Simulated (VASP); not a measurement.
# Co (Im-3m) in VASP: further runs, part 2 of 2

VASP 6.6.1.

**3. Single point, PBEsol**

This run uses another cell than the first one: it holds 1 atom, not 2.

The input, INCAR:

```
SYSTEM = Co
PREC     = Accurate       ! precision mode
ENCUT    = 600            ! plane-wave cutoff, eV
EDIFF    = 1E-6           ! SCF threshold, eV
ISMEAR   = -1             ! smearing method
SIGMA    = 0.1            ! smearing width, eV
LREAL    = .False.        ! projectors in reciprocal space
LASPH    = .True.         ! aspherical terms in the spheres
NELM     = 120            ! most SCF steps
ALGO     = Normal         ! electronic algorithm
ISIF     = 2              ! what is computed and relaxed
LWAVE    = .False.        ! write WAVECAR
LCHARG   = .True.         ! write CHGCAR
GGA      = PS             ! functional
LELF     = .True.         ! ELF
LVHAR    = .True.       
NBANDS   = 14             ! bands
GGA_COMPAT= .False.
```

The input, KPOINTS:

```
Automatic mesh
0
Gamma
  16 16 16
  0 0 0
```

The input, POSCAR:

```
Co
1.0
   -1.3632266510      1.3632266510      1.3632266510
    1.3632266510     -1.3632266510      1.3632266510
    1.3632266510      1.3632266510     -1.3632266510
Co
1
Direct
    0.0000000000      0.0000000000      0.0000000000
```

Potentials or basis: VASP PAW PBE potentials, release 64 (Co_sv).

Command:

```sh
$ cat potpaw_PBE.64/Co_sv/POTCAR > POTCAR
$ mpirun -np 1 vasp_std > vasp.out
```

OUTCAR:

```text
SYSTEM = Co
   PREC = Accurate
   ENCUT = 600
   EDIFF = 1E-6
   ISMEAR = -1
   LREAL = .False.
   LASPH = .True.
   NELM = 120
   ISIF = 2
   GGA = PS

 ion  position               nearest neighbor table
   1  0.000  0.000  0.000-

  LATTYP: Found a body centered cubic cell.
 ALAT       =     2.7264533020

  Lattice vectors:

 A1 = (  -1.3632266510,   1.3632266510,   1.3632266510)
 A2 = (   1.3632266510,  -1.3632266510,   1.3632266510)
 A3 = (   1.3632266510,   1.3632266510,  -1.3632266510)

Analysis of symmetry for initial positions (statically):
=====================================================================
 Subroutine PRICEL returns:
 Original cell was already a primitive cell.

 Routine SETGRP: Setting up the symmetry group for a
 body centered cubic supercell.

 Subroutine GETGRP returns: Found 48 space group operations
 (whereof 48 operations were pure point group operations)
 out of a pool of 48 trial point group operations.

The static configuration has the point symmetry O_h .

Analysis of symmetry for dynamics (positions and initial velocities):
[... 166 lines left out ...]
      2     -45.0472      2.00000
      3     -45.0472      2.00000
      4     -45.0472      2.00000
      5       3.5287      2.00000
      6      10.8655      2.00000
      7      10.8655      2.00000
      8      10.8655      2.00000
      9      12.5344      1.89980
     10      12.5344      1.89980
     11      39.0767      0.00000
     12      39.0767      0.00000
     13      39.0767      0.00000
     14      44.9587      0.00000
[... 377 lines left out ...]
      1     -81.8178      2.00000
      2     -45.3872      2.00000
      3     -45.1886      2.00000
      4     -45.0843      2.00000
      5       8.1498      2.00000
      6       9.8614      2.00000
      7      10.2795      2.00000
      8      12.2598      1.99325
      9      12.8294      0.99587
     10      14.3131      0.00000
     11      25.8518      0.00000
     12      28.0443      0.00000
     13      34.4438      0.00000
     14      40.2952      0.00000

 [... further k-points ...]

------------------------ aborting loop because EDIFF is reached ----------------------------------------

  FORCE on cell =-STRESS in cart. coord.  units (eV):
  Direction    XX          YY          ZZ          XY          YZ          ZX
  --------------------------------------------------------------------------------------
  -------------------------------------------------------------------------------------
  Total       -0.2369032     -0.2369032     -0.2369032      0.0000000      0.0000000      0.0000000
  in kB      -37.4556533    -37.4556533    -37.4556533      0.0000000      0.0000000      0.0000000
  external PRESSURE =     -37.4556533 kB  Pullay stress =       0.0000000 kB

 VOLUME and BASIS-vectors are now :
 -----------------------------------------------------------------------------
  energy-cutoff  :      600.00
  volume of cell :       10.13
      direct lattice vectors                 reciprocal lattice vectors
    -1.363226651  1.363226651  1.363226651     0.000000000  0.366776867  0.366776867
     1.363226651 -1.363226651  1.363226651     0.366776867  0.000000000  0.366776867
     1.363226651  1.363226651 -1.363226651     0.366776867  0.366776867  0.000000000

 POSITION                                       TOTAL-FORCE (eV/Angst)
 -----------------------------------------------------------------------------------
      0.00000      0.00000      0.00000         0.000000     -0.000000      0.000000
 -----------------------------------------------------------------------------------
    total drift:                                0.000000     -0.000000      0.000000

  FREE ENERGIE OF THE ION-ELECTRON SYSTEM (eV)
  ---------------------------------------------------
  free  energy   TOTEN  =        -7.4547742156 eV

  energy  without entropy=       -7.3471617374  energy(sigma->0) =       -7.40096798
```

Wall time 11 s (1 thread of Intel Xeon 6975P-C (Granite Rapids), shared host); peak memory 0.13 GiB.

Results:

```yaml
Free_energy: -7.4548 eV
Pressure: -3.7 GPa
```

Caveat: the PAW data sets were made with another functional, which shifts forces and pressure a little; the run has no spin polarisation. Spin polarisation is off, so any magnetic state and its effect on volume and gap are missing.

**4. Single point, PBEsol (volume scaled by 0.96)**

The input, INCAR:

```
ALGO = Normal
EDIFF = 1E-6
ENCUT = 600
GGA = PS
GGA_COMPAT = F
ISIF = 2
ISMEAR = -1
LASPH = T
LCHARG = F
LREAL = F
LWAVE = F
NBANDS = 14
NELM = 120
PREC = Accurate
SIGMA = 0.1
```

The input, KPOINTS:

```
k-points
0
Gamma
  26 26 26
```

The input, POSCAR:

```
Co
1.0
   -1.3448024107      1.3448024107      1.3448024107
    1.3448024107     -1.3448024107      1.3448024107
    1.3448024107      1.3448024107     -1.3448024107
Co
1
Direct
    0.0000000000      0.0000000000      0.0000000000
```

Command:

```sh
$ cat potpaw_PBE.64/Co_sv/POTCAR > POTCAR
$ mpirun -np 1 vasp_std > vasp.out
```

It took 66 s on 1 thread of Intel Xeon Platinum 8488C (Sapphire Rapids), shared host; peak memory 0.19 GiB.

It converged, with:

| Property | Result |
| --- | --- |
| Free energy | -7.4407 eV |
| Pressure | 8.0 GPa |

Levels at points of the mesh, in eV from the Fermi level:
```tsv
k point	band 5	band 6	band 7	band 8	band 9	band 10	band 11	band 12	band 13	band 14
(0.00, 0.00, 0.00)	-9.57	-2.08	-2.08	-2.08	-0.32	-0.32	26.64	26.64	26.64	32.84
(0.50, 0.00, 0.00)	-5.22	-3.37	-0.36	-0.08	0.24	1.02	8.43	19.69	22.16	25.63
(0.50, 0.50, 0.50)	-4.90	-4.90	0.71	0.71	0.71	10.74	10.74	10.74	17.27	17.27
```

Caveat: the PAW data sets were made with another functional, which shifts forces and pressure a little; the run has no spin polarisation. Spin polarisation is off, so any magnetic state and its effect on volume and gap are missing.

**5. Summary**

```csv
task,potentials or basis,spin,cell,k mesh,smearing,second run,gap on the mesh (eV),pressure (GPa)
relaxation of cell and atoms,"VASP PAW PBE potentials, release 64 (Co)","collinear, antiferromagnetic start","relaxed from a = 2.808 Å, 2 atoms",11 × 11 × 11,fermi-dirac 0.05 eV,-,none,0.0
single point,"VASP PAW PBE potentials, release 64 (Co_sv)",off,"a = 2.361 Å, angles 109.5°, 1 atom",16 × 16 × 16,fermi-dirac 0.1 eV,valence_matched,none,-3.7
single point,"VASP PAW PBE potentials, release 64 (Co_sv)",off,"a = 2.329 Å, angles 109.5°, 1 atom",26 × 26 × 26,fermi-dirac 0.1 eV,valence_matched,none,8.0
```

Alike in all rows: level PBEsol; cutoff (eV) 600.

Caveats: the PAW data sets were made with another functional, which shifts forces and pressure a little.

Total energies depend on the potentials used, so only differences within one code and one set of settings carry meaning.
